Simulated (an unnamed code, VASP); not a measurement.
## ZnCd2Se3 in VASP and in the unnamed code

```xyz
6
Lattice="3.9649 0.0000 0.0000 -1.9825 3.4337 0.0000 0.0000 0.0000 9.7709" Properties=species:S:1:pos:R:3 pbc="T T T"
Zn    0.0000    0.0000    0.0000
Cd    0.0000    2.2892    6.5730
Cd    1.9825    1.1446    3.1979
Se    0.0000    0.0000    4.8855
Se    0.0000    2.2892    1.4744
Se    1.9825    1.1446    8.2965
```

Change from the starting cell: species swapped into the K3BrCl2 type (P-3m1, No. 164).

Alike in both runs: task relaxation of cell and atoms; functional PBE; k mesh 12 × 12 × 4; occupations gaussian, width 0.1 eV; no spin polarisation.

```csv
,VASP,unnamed code
version,VASP 6.6.1,unnamed code
potentials or method,"VASP PAW PBE potentials, release 64 (Zn, Cd, Se)","scalar-relativistic, plane waves, PAW"
plane-wave cutoff (eV),600,420
valence electrons in the cell,54,100
```

|  | VASP | unnamed code | unnamed code less VASP |
| --- | --- | --- | --- |
| gap on the k mesh at the Fermi level, each at its own relaxed structure (eV) | none | none | - |
| relaxed volume (Å³/atom) | 22.24 | 22.14 | -0.096 |
| relaxed length of the cell vector where the two differ most in proportion (Å) | 9.794 | 9.779 | -0.0152 |

A gap of «none» marks a metal or a gap that the smearing closes. VASP's potentials hold 54 valence electrons a cell and the unnamed code's 100, so a difference there can come from the potentials and not from the codes.

How long it took:

- unnamed code: 150 s of wall time on 1 thread of an Intel Xeon at 2.5 GHz (Skylake/Cascade Lake), started by `dft run input.yaml --threads 1 --pin off --max-ram 2560MiB --backend cpu --events-out ev --progress --plain --runs-dir out`.

Each run was timed once on a shared host, so it is rough. The unnamed code's time covers its whole relaxation, of 3 steps. The unnamed code was a development build.
